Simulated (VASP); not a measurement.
Write the native input for VASP 6.6.1 that does the following.

```yaml
Task: single point
Functional: PBE
Potentials_or_basis: VASP PAW PBE potentials, release 64 (Sc_sv, B, Sb)
Cutoff: 500 eV
k_mesh: 4 × 4 × 4
Occupations: gaussian, width 0.2 eV
Spin: no spin polarisation
Dipole_correction: no
Further_INCAR_settings: ALGO = Normal; EDIFF = 1e-06; NBANDS = 29
```

The structure of Sc2BSb3 lies in POSCAR:

```
Sc2BSb3
1.0
    3.2622493474      1.8834605389      3.7036814931
   -3.2622493474      1.8834605389      3.7036814931
    0.0000000000     -3.7669210778      3.7036814931
Sc B Sb
2 1 3
Direct
    0.1323385368      0.1323385368      0.1323385368
    0.8676614632      0.8676614632      0.8676614632
    0.5000000000      0.5000000000      0.5000000000
    0.5000000000      0.5000000000      0.0000000000
    0.5000000000      0.0000000000      0.5000000000
    0.0000000000      0.5000000000      0.5000000000
```

The cell was generated, and may not be a known phase.

The input as run:

INCAR

```
PREC = Accurate
ENCUT = 500
EDIFF = 1E-6
ISMEAR = 0
SIGMA = 0.2
LREAL = False
LASPH = True
NELM = 120
ALGO = Normal
ISIF = 2
LWAVE = False
LCHARG = False
GGA = PE
NBANDS = 29
GGA_COMPAT = False
```

KPOINTS

```
Automatic mesh
0
Gamma
  4 4 4
```

Potentials or basis: VASP PAW PBE potentials, release 64 (Sc_sv, B, Sb).

Launch:

```sh
$ cat potpaw_PBE.64/Sc_sv/POTCAR potpaw_PBE.64/B/POTCAR potpaw_PBE.64/Sb/POTCAR > POTCAR
$ mpirun -np 1 vasp_std > vasp.out
```

Results of the run:

The pressure is -0.4 GPa and the largest force is 0.032 eV/Å. The band gap on the k mesh is zero (bands 20 and 21 overlap by 0.51 eV).

Caveat: spin-orbit coupling is left out, which moves the levels of the heavy elements.

It took 75 s on 1 thread of Intel Xeon 8481C (shared host), peak memory 0.26 GiB.
